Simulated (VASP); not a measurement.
Input of a VASP 6.6.1 run:

Contents of INCAR:

```
  ALGO = Normal
  EDIFF = 1E-6
  ENCUT = 520
  GGA = PE
  ISIF = 2
  ISMEAR = -1
  LASPH = True
  LCHARG = False
  LREAL = False
  LWAVE = False
  NBANDS = 16
  NELM = 60
  PREC = Accurate
  SIGMA = 0.1
```

Contents of KPOINTS:

```
k-points
0
Gamma
  11 11 11
```

File POSCAR:

```
Si2Ni
1.0
    0.0000000000      2.5262520053      2.5262520053
    2.5262520053      0.0000000000      2.5262520053
    2.5262520053      2.5262520053      0.0000000000
Ni Si
1 2
Direct
    0.0000000000      0.0000000000      0.0000000000
    0.2500000000      0.2500000000      0.2500000000
    0.7500000000      0.7500000000      0.7500000000
```

Potentials or basis: VASP PAW PBE potentials, release 64 (Ni, Si).

The run is started by

```bash
$ cat potpaw_PBE.64/Ni/POTCAR potpaw_PBE.64/Si/POTCAR > POTCAR
$ mpirun -np 1 vasp_std > vasp.out
```

**Question.** What does it give for the band gap on the k mesh?

**Answer.** Zero (bands 9 and 10 overlap by 1.92 eV).

**Question.** What does it give for the pressure?

**Answer.** 54.6 GPa.

Caveat: the cell stands under pressure. Spin polarisation is off, so any magnetic state and its effect on volume and gap are missing.

The PBE single point behind this (3 atoms in its input) took 18 s on one MPI rank of Intel Xeon 6975P-C (Granite Rapids). The host was shared, so the time is rough.
